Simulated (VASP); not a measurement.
# CdPtC6N6 (Fm-3m) in VASP: a series of runs, part 2 of 2

VASP 6.6.1. Earlier steps stand in the parts before.

### 3 Relaxation of cell and atoms, PBE

File INCAR:

```
SYSTEM = CdPtC6N6
PREC     = Accurate       ! precision mode
ENCUT    = 600            ! plane-wave cutoff, eV
EDIFF    = 1E-6           ! SCF threshold, eV
ISMEAR   = 0              ! smearing method
SIGMA    = 0.02           ! smearing width, eV
LREAL    = .FALSE.        ! projectors in reciprocal space
LASPH    = .TRUE.         ! aspherical terms in the spheres
NELM     = 100            ! most SCF steps
ALGO     = Normal         ! electronic algorithm
ISIF     = 3              ! what is computed and relaxed
LWAVE    = .FALSE.        ! write WAVECAR
LCHARG   = .FALSE.        ! write CHGCAR
GGA      = PE             ! functional
IBRION   = 2              ! ionic algorithm
NSW      = 70             ! ionic steps
EDIFFG   = -0.02          ! ionic threshold
```

File KPOINTS:

```
regular mesh
0
G
  4 4 4
  0 0 0
```

File POSCAR:

```
CdPtC6N6
1.0
    0.0000000000      5.5244001376      5.5244001376
    5.5244001376      0.0000000000      5.5244001376
    5.5244001376      5.5244001376      0.0000000000
Cd Pt C N
1 1 6 6
Direct
    0.5000000000      0.5000000000      0.5000000000
    0.0000000000      0.0000000000      0.0000000000
    0.8173504342      0.1826495658      0.1826495658
    0.1826495658      0.8173504342      0.1826495658
    0.1826495658      0.8173504342      0.8173504342
    0.8173504342      0.1826495658      0.8173504342
    0.1826495658      0.1826495658      0.8173504342
    0.8173504342      0.8173504342      0.1826495658
    0.7124156328      0.2875843672      0.2875843672
    0.2875843672      0.7124156328      0.2875843672
    0.2875843672      0.7124156328      0.7124156328
    0.7124156328      0.2875843672      0.7124156328
    0.2875843672      0.2875843672      0.7124156328
    0.7124156328      0.7124156328      0.2875843672
```

Potentials or basis: VASP PAW PBE potentials, release 64 (Cd, Pt, C, N).

The run is started by

```bash
cat potpaw_PBE.64/Cd/POTCAR potpaw_PBE.64/Pt/POTCAR potpaw_PBE.64/C/POTCAR potpaw_PBE.64/N/POTCAR > POTCAR
mpirun -np 1 vasp_std > vasp.out
```

OUTCAR:

```text
SYSTEM = CdPtC6N6
   PREC = Accurate
   ENCUT = 600
   EDIFF = 1E-6
   ISMEAR = 0
   LREAL = .FALSE.
   LASPH = .TRUE.
   NELM = 100
   ISIF = 3
   GGA = PE
   IBRION = 2
   NSW = 70
   EDIFFG = -0.02

 ion  position               nearest neighbor table
   1  0.500  0.500  0.500-   9 2.35  10 2.35  11 2.35  12 2.35  13 2.35  14 2.35
   2  0.000  0.000  0.000-   3 2.02   4 2.02   5 2.02   6 2.02   7 2.02   8 2.02
   3  0.817  0.183  0.183-   9 1.16   2 2.02
   4  0.183  0.817  0.183-  10 1.16   2 2.02
   5  0.183  0.817  0.817-  11 1.16   2 2.02
   6  0.817  0.183  0.817-  12 1.16   2 2.02
   7  0.183  0.183  0.817-  13 1.16   2 2.02
   8  0.817  0.817  0.183-  14 1.16   2 2.02
   9  0.712  0.288  0.288-   3 1.16   1 2.35
  10  0.288  0.712  0.288-   4 1.16   1 2.35
  11  0.288  0.712  0.712-   5 1.16   1 2.35
  12  0.712  0.288  0.712-   6 1.16   1 2.35
  13  0.288  0.288  0.712-   7 1.16   1 2.35
  14  0.712  0.712  0.288-   8 1.16   1 2.35

  LATTYP: Found a face centered cubic cell.
 ALAT       =    11.0488002752

  Lattice vectors:

 A1 = (   0.0000000000,   5.5244001376,   5.5244001376)
 A2 = (   5.5244001376,   0.0000000000,   5.5244001376)
[... 171 lines left out ...]
 maximum number of plane-waves:     11278
 NGX is ok and might be reduce to    64
   NGX = 31   NGY = 31   NGZ = 31

--------------------------------------- Ionic step        1  -------------------------------------------

 number of electron      76.0000004 magnetization

 Free energy of the ion-electron system (eV)
  ---------------------------------------------------
  ext. energy  EPLUGINS =         0.00000000
  ---------------------------------------------------
  free energy    TOTEN  =      -107.53931745 eV

  energy without entropy =     -107.53931745  energy(sigma->0) =     -107.53931745

------------------------ aborting loop because EDIFF is reached ----------------------------------------

  FORCE on cell =-STRESS in cart. coord.  units (eV):
  Direction    XX          YY          ZZ          XY          YZ          ZX
  --------------------------------------------------------------------------------------
  -------------------------------------------------------------------------------------
  Total        0.8433908      0.8433908      0.8433908      0.0000000      0.0000000     -0.0000000
  in kB        4.0073205      4.0073205      4.0073205      0.0000000      0.0000000     -0.0000000
  external PRESSURE =       4.0073205 kB  Pullay stress =       0.0000000 kB
[... 227 lines left out ...]
--------------------------------------- Ionic step        6  -------------------------------------------

 number of electron      76.0000004 magnetization

 Free energy of the ion-electron system (eV)
  ---------------------------------------------------
  ext. energy  EPLUGINS =         0.00000000
  ---------------------------------------------------
  free energy    TOTEN  =      -107.54373628 eV

  energy without entropy =     -107.54373628  energy(sigma->0) =     -107.54373628

 E-fermi :  -4.2087     XC(G=0):  -6.3556

 val. band max:       -4.3544726074   @ k =   0.5000   0.0000   0.0000
 cond. band min:       0.8971047408   @ k =   0.5000   0.5000   0.0000
 fundamental gap:      5.2515773483
 Fermi energy:        -4.2086984855

 k-point     1 :       0.0000    0.0000    0.0000
  band No.  band energies     occupation
      1     -19.5161      2.00000
      2     -19.3642      2.00000
      3     -19.3642      2.00000
      4     -19.3642      2.00000
      5     -19.3390      2.00000
      6     -19.3390      2.00000
[... 422 lines left out ...]
  FREE ENERGIE OF THE ION-ELECTRON SYSTEM (eV)
  ---------------------------------------------------
  free  energy   TOTEN  =      -107.5437362773 eV

  energy  without entropy=     -107.5437362773  energy(sigma->0) =     -107.54373628

 reached required accuracy - stopping structural energy minimisation
```

OSZICAR:

```text
N       E                     dE             d eps       ncg     rms          rms(c)
DAV:   1     0.588517556331E+03    0.58852E+03   -0.37326E+04   736   0.157E+03
DAV:   2    -0.583185606406E+02   -0.64684E+03   -0.63669E+03   992   0.346E+02
DAV:   3    -0.123176486873E+03   -0.64858E+02   -0.64515E+02   820   0.115E+02
[... 46 lines left out ...]
DAV:   1    -0.107543764495E+03   -0.22601E-03   -0.25935E-02   760   0.896E-01    0.730E-02
DAV:   2    -0.107543755552E+03    0.89434E-05   -0.55787E-04   976   0.140E-01    0.473E-02
DAV:   3    -0.107543740156E+03    0.15396E-04   -0.74591E-05   926   0.383E-02    0.239E-02
DAV:   4    -0.107543736739E+03    0.34174E-05   -0.14537E-05   926   0.192E-02    0.131E-02
DAV:   5    -0.107543736277E+03    0.46182E-06   -0.30354E-06   698   0.855E-03
   6 F= -.10754374E+03 E0= -.10754374E+03  d E =-.197953E-03
```

CONTCAR:

```text
CdPtC6N6
   1.00000000000000
     0.0000000000000000    5.5262445821679735    5.5262445821679735
     5.5262445821679735   -0.0000000000000000    5.5262445821679735
     5.5262445821679735    5.5262445821679735    0.0000000000000000
  Cd              Pt              C               N
     1     1     6     6
Direct
     0.5000000000000000    0.5000000000000000    0.5000000000000000
[... 17 lines left out ...]
  0.00000000E+00  0.00000000E+00  0.00000000E+00
  0.00000000E+00  0.00000000E+00  0.00000000E+00
  0.00000000E+00  0.00000000E+00  0.00000000E+00
  0.00000000E+00  0.00000000E+00  0.00000000E+00
  0.00000000E+00  0.00000000E+00  0.00000000E+00
  0.00000000E+00  0.00000000E+00  0.00000000E+00
  0.00000000E+00  0.00000000E+00  0.00000000E+00
  0.00000000E+00  0.00000000E+00  0.00000000E+00
  0.00000000E+00  0.00000000E+00  0.00000000E+00
  0.00000000E+00  0.00000000E+00  0.00000000E+00
  0.00000000E+00  0.00000000E+00  0.00000000E+00
```

It took 11 min on 1 thread of Intel Xeon Platinum 8488C (Sapphire Rapids), shared host; peak memory 0.73 GiB.

Results:

* Free energy: -107.5437 eV
* Relaxed volume: 24.11 Å³/atom
* Relaxed cell: a = 7.815 Å, b = 7.815 Å, c = 7.815 Å, α = 60.00°, β = 60.00°, γ = 60.00°
* Space group after relaxing (to 0.1 Å): Fm-3m (No. 225)
* Energy gained by relaxing: 0.3 meV/atom
* Ionic steps: 6
* Pressure after relaxing: 0.0 GPa
* Largest force after relaxing: 0.017 eV/Å
* Band gap on the k mesh: 5.25 eV (least direct gap 5.40 eV)

Forces on the atoms (eV/Å):
```
Cd   0.000  0.000  0.000
Pt   0.000  0.000  0.000
C   -0.017  0.000  0.000
C    0.000 -0.017  0.000
C    0.017  0.000  0.000
C    0.000  0.017  0.000
C    0.000  0.000 -0.017
C    0.000  0.000  0.017
N   -0.008  0.000  0.000
N    0.000 -0.008  0.000
N    0.008  0.000  0.000
N    0.000  0.008  0.000
N    0.000  0.000 -0.008
N    0.000  0.000  0.008
```

Step by step:
```csv
step,energy change (eV),largest force (eV/Å),pressure (GPa),volume (Å³)
1,0.0000,0.4484,0.40,337.20
2,0.5305,4.4087,-3.92,340.15
3,-0.0042,0.0390,0.01,337.43
4,-0.0042,0.0262,0.02,337.42
5,-0.0042,0.0268,0.03,337.42
6,-0.0044,0.0172,0.02,337.54
```

Final structure:
```yaml
crystal:
  lattice:
    - [0.00000, 5.52624, 5.52624]
    - [5.52624, 0.00000, 5.52624]
    - [5.52624, 5.52624, 0.00000]
  atoms:
    - { symbol: Cd, position: [0.50000, 0.50000, 0.50000] }
    - { symbol: Pt, position: [0.00000, 0.00000, 0.00000] }
    - { symbol: C, position: [0.81757, 0.18243, 0.18243] }
    - { symbol: C, position: [0.18243, 0.81757, 0.18243] }
    - { symbol: C, position: [0.18243, 0.81757, 0.81757] }
    - { symbol: C, position: [0.81757, 0.18243, 0.81757] }
    - { symbol: C, position: [0.18243, 0.18243, 0.81757] }
    - { symbol: C, position: [0.81757, 0.81757, 0.18243] }
    - { symbol: N, position: [0.71237, 0.28763, 0.28763] }
    - { symbol: N, position: [0.28763, 0.71237, 0.28763] }
    - { symbol: N, position: [0.28763, 0.71237, 0.71237] }
    - { symbol: N, position: [0.71237, 0.28763, 0.71237] }
    - { symbol: N, position: [0.28763, 0.28763, 0.71237] }
    - { symbol: N, position: [0.71237, 0.71237, 0.28763] }
```

Levels at points of the mesh, in eV from the valence-band top:
| k point | band 34 | band 35 | band 36 | band 37 | band 38 | band 39 | band 40 | band 41 | band 42 | band 43 |
| --- | --- | --- | --- | --- | --- | --- | --- | --- | --- | --- |
| (0.00, 0.00, 0.00) | -0.54 | -0.54 | -0.42 | -0.42 | -0.42 | 5.64 | 5.64 | 6.59 | 6.59 | 6.59 |
| (0.50, 0.00, 0.00) | -0.33 | -0.30 | -0.30 | 0.00 | 0.00 | 5.51 | 5.51 | 6.50 | 6.79 | 6.79 |
| (0.50, 0.50, 0.00) | -0.52 | -0.50 | -0.42 | -0.15 | -0.15 | 5.25 | 5.67 | 6.50 | 6.85 | 6.85 |

Caveat: spin-orbit coupling is left out, which moves the levels of the heavy elements.

### 4 Single point, PBE

This run uses another cell than the first one, of 23.39 Å³/atom.

File INCAR:

```
ALGO = Normal
EDIFF = 1E-6
ENCUT = 520
GGA = PE
ISIF = 2
ISMEAR = 0
LASPH = True
LCHARG = False
LREAL = False
LWAVE = False
NBANDS = 51
NELM = 100
PREC = Accurate
SIGMA = 0.1
```

File KPOINTS:

```
k-points
0
Gamma
  4 4 4
```

File POSCAR:

```
CdPtC6N6
1.0
    0.0000000000      5.4710500000      5.4710500000
    5.4710500000      0.0000000000      5.4710500000
    5.4710500000      5.4710500000      0.0000000000
Cd Pt C N
1 1 6 6
Direct
    0.5000000000      0.5000000000      0.5000000000
    0.0000000000      0.0000000000      0.0000000000
    0.8144000000      0.1856000000      0.1856000000
    0.1856000000      0.8144000000      0.1856000000
    0.1856000000      0.8144000000      0.8144000000
    0.8144000000      0.1856000000      0.8144000000
    0.1856000000      0.1856000000      0.8144000000
    0.8144000000      0.8144000000      0.1856000000
    0.7143000000      0.2857000000      0.2857000000
    0.2857000000      0.7143000000      0.2857000000
    0.2857000000      0.7143000000      0.7143000000
    0.7143000000      0.2857000000      0.7143000000
    0.2857000000      0.2857000000      0.7143000000
    0.7143000000      0.7143000000      0.2857000000
```

The run is started by

```bash
cat potpaw_PBE.64/Cd/POTCAR potpaw_PBE.64/Pt/POTCAR potpaw_PBE.64/C/POTCAR potpaw_PBE.64/N/POTCAR > POTCAR
mpirun -np 1 vasp_std > vasp.out
```

It took 3.2 min on 1 thread of Intel Xeon Platinum 8488C (Sapphire Rapids), shared host; peak memory 0.57 GiB.

Results (log left out):

| Quantity | Value |
| --- | --- |
| Free energy | -105.6227 eV |
| Pressure | 10.2 GPa |
| Largest force | 10.271 eV/Å |
| Band gap on the k mesh | 5.43 eV (least direct gap 5.60 eV) |

Forces in eV/Å, atoms in the order of the input:
```
Cd    0.000   0.000   0.000
Pt    0.000   0.000   0.000
C   -10.271   0.000   0.000
C     0.000 -10.271   0.000
C    10.271   0.000   0.000
C     0.000  10.271   0.000
C     0.000   0.000 -10.271
C     0.000   0.000  10.271
N     9.921   0.000   0.000
N     0.000   9.921   0.000
N    -9.921   0.000   0.000
N     0.000  -9.921   0.000
N     0.000   0.000   9.921
N     0.000   0.000  -9.921
```

Levels at points of the mesh, in eV from the valence-band top:
| k point | band 35 | band 36 | band 37 | band 38 | band 39 | band 40 | band 41 | band 42 |
| --- | --- | --- | --- | --- | --- | --- | --- | --- |
| (0.00, 0.00, 0.00) | -0.64 | -0.64 | -0.50 | -0.50 | 5.69 | 5.69 | 7.16 | 7.16 |
| (0.50, 0.00, 0.00) | -0.54 | -0.54 | 0.00 | 0.00 | 5.61 | 5.61 | 7.09 | 7.40 |
| (0.50, 0.50, 0.00) | -0.50 | -0.41 | -0.41 | -0.37 | 5.43 | 5.72 | 7.09 | 7.47 |

Caveat: the cell stands under pressure; spin-orbit coupling is left out, which moves the levels of the heavy elements; forces of over 1 eV/Å act on the atoms, so gaps and moduli don't describe the material at rest. A k mesh can miss the band edges.

### 5 Summary

| task | cell | cutoff (eV) | smearing | gap on the mesh (eV) | pressure (GPa) | largest force (eV/Å) |
| --- | --- | --- | --- | --- | --- | --- |
| single point | a = 7.813 Å, angles 60.0°, 14 atoms, atomic positions A | 520 | gaussian 0.02 eV | 5.25 | 0.5 | 0.47 |
| relaxation of cell and atoms | relaxed from a = 7.813 Å, angles 60.0°, 14 atoms, atomic positions A | 600 | gaussian 0.02 eV | 5.25 | 0.0 | 0.02 |
| single point | a = 7.737 Å, angles 60.0°, 14 atoms, atomic positions B | 520 | gaussian 0.1 eV | 5.43 | 10.2 | 10.27 |

Alike in all rows: level PBE; potentials or basis VASP PAW PBE potentials, release 64 (Cd, Pt, C, N); no spin polarisation; k mesh 4 × 4 × 4.

Caveats: spin-orbit coupling is left out, which moves the levels of the heavy elements; the cell stands under pressure (at least some runs); forces of over 1 eV/Å act on the atoms, so gaps and moduli don't describe the material at rest (at least some runs).

Total energies depend on the potentials used, so only differences within one code and one set of settings carry meaning.
